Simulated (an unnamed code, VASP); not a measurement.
This is a calculation of SnTe for VASP 6.6.1.

The input POSCAR:

```
SnTe
1.0
    0.0000000000      3.5869093905      3.5869093905
    3.5869093905      0.0000000000      3.5869093905
    3.5869093905      3.5869093905      0.0000000000
Te Sn
1 1
Direct
    0.2500000000      0.2500000000      0.2500000000
    0.0000000000      0.0000000000      0.0000000000
```

File INCAR.step1:

```
PREC = Accurate
ENCUT = 520
EDIFF = 1E-5
ISMEAR = -1
SIGMA = 0.05
LREAL = False
LASPH = True
NELM = 60
ALGO = Normal
ISIF = 2
LWAVE = True
NBANDS = 17
GGA = PE
```

File INCAR.step2:

```
PREC = Accurate
ENCUT = 520
EDIFF = 1E-6
ISMEAR = -1
SIGMA = 0.05
LREAL = False
LASPH = True
NELM = 60
ALGO = Normal
ISIF = 2
LWAVE = False
LCHARG = True
GGA = PE
LHFCALC = True
AEXX = 0.25
PRECFOCK = Normal
LELF = True
LVHAR = True
NBANDS = 17
ISTART = 1
```

The input KPOINTS:

```
regular mesh
0
Gamma
  4 4 4
```

Potentials or basis: VASP PAW PBE potentials, release 64 (Te, Sn_d).

The run is started by

```bash
$ cat potpaw_PBE.64/Te/POTCAR potpaw_PBE.64/Sn_d/POTCAR > POTCAR
$ cp INCAR.step1 INCAR
$ mpirun -np 1 vasp_std > vasp.out
$ cp INCAR.step2 INCAR
$ mpirun -np 1 vasp_std > vasp.out
```

Set up the same calculation for the unnamed code. Potentials there: unnamed-code PAW.

As run (the cutoff follows the program's own potentials):

Contents of input.yaml:

```yaml
crystal:
  lattice:
    - [0.0, 3.5869093905, 3.5869093905]
    - [3.5869093905, 0.0, 3.5869093905]
    - [3.5869093905, 3.5869093905, 0.0]
  atoms:
    - { symbol: Te, position: [0.25, 0.25, 0.25] }
    - { symbol: Sn, position: [0.0, 0.0, 0.0] }
hamiltonian:
  xc: pbe0
  pseudopotentials: { kind: paw }
kpoints:
  mp_grid: { grid: [4, 4, 4] }
scf:
  occupations: { method: fermi_dirac, width: 0.05 }
output:
  forces: true
  stress: true
  eigenvalues: true
```

Potentials or basis: unnamed-code PAW.

Command:

```sh
$ dft run input.yaml --threads 2 --pin off --max-ram 5632MiB --backend cpu --events-out ev --progress --plain --runs-dir out
```

Both were run:

|  | VASP | unnamed code | unnamed code less VASP |
| --- | --- | --- | --- |
| gap on the k mesh at the Fermi level (eV) | 0.92 | 0.89 | -0.030 |
| least direct gap on the mesh (eV) | 1.77 | 1.76 | -0.016 |
| pressure (GPa) | -0.3 | -0.1 | +0.21 |

VASP's potentials hold 20 valence electrons a cell and the unnamed code's 30, so a difference there can come from the potentials and not from the codes.

Neither program's run includes spin-orbit coupling.

Cost of the runs:

|  | VASP | unnamed code |
| --- | --- | --- |
| wall time | not given | 120 s |
| run on | 1 core | 2 threads |
| processor | Intel Xeon Platinum 8488C (Sapphire Rapids) | Intel Xeon at 2.5 GHz (Skylake/Cascade Lake) |
| launch command | `mpirun -np 1 vasp_std > vasp.out` | `dft run input.yaml --threads 2 --pin off --max-ram 5632MiB --backend cpu --events-out ev --progress --plain --runs-dir out` |

Each time is that of a single run on a shared host, so it is rough. A time includes anything else that the run computed. The unnamed code was a development build. These times show the scale of the cost.
